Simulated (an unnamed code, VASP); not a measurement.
**One calculation of Sr, two programs**

```
Sr
1.0
    11.29730    0.00000    0.00000
    -5.64865    9.78375    0.00000
     0.00000    0.00000    4.18206
Sr
1
Direct
  0.00000 0.00000 0.00000
```

Alike in both runs: task single point; functional LDA; k mesh 6 × 6 × 8; occupations gaussian, width 0.05 eV; no spin polarisation.

```csv
,VASP,unnamed code
version,VASP 6.6.1,unnamed code
potentials or method,"VASP PAW LDA potentials, release 64 (Sr_sv)","scalar-relativistic, plane waves, PAW"
plane-wave cutoff (eV),520,420
valence electrons in the cell,10,10
```

|  | VASP | unnamed code | unnamed code less VASP |
| --- | --- | --- | --- |
| gap on the k mesh at the Fermi level (eV) | 0.25 | 0.26 | +0.013 |
| least direct gap on the mesh (eV) | 0.25 | 0.26 | +0.013 |
| pressure (GPa) | 0.1 | 0.1 | 0.00 |
| traceless stress, the component that is largest in VASP (GPa) | 0.19 | 0.18 | -0.002 |

LDA's correlation is that of Perdew and Zunger in VASP and of Perdew and Wang (1992) in the unnamed code.

How long it took:

|  | VASP | unnamed code |
| --- | --- | --- |
| wall time | not given | 4.6 s |
| run on | 1 core | 1 thread |
| processor | Intel Xeon Platinum 8559C (Emerald Rapids) | not recorded |
| launch command | `mpirun -np 1 vasp_std > vasp.out` | `dft run input.yaml --threads 1 --pin off --max-ram 1228MiB --backend cpu --events-out ev --progress --plain --runs-dir out` |

Each time is that of a single run on a host shared with other jobs, which can slow it. A run may also have computed things that aren't shown. The unnamed code was a development build. These times show the scale of the cost.
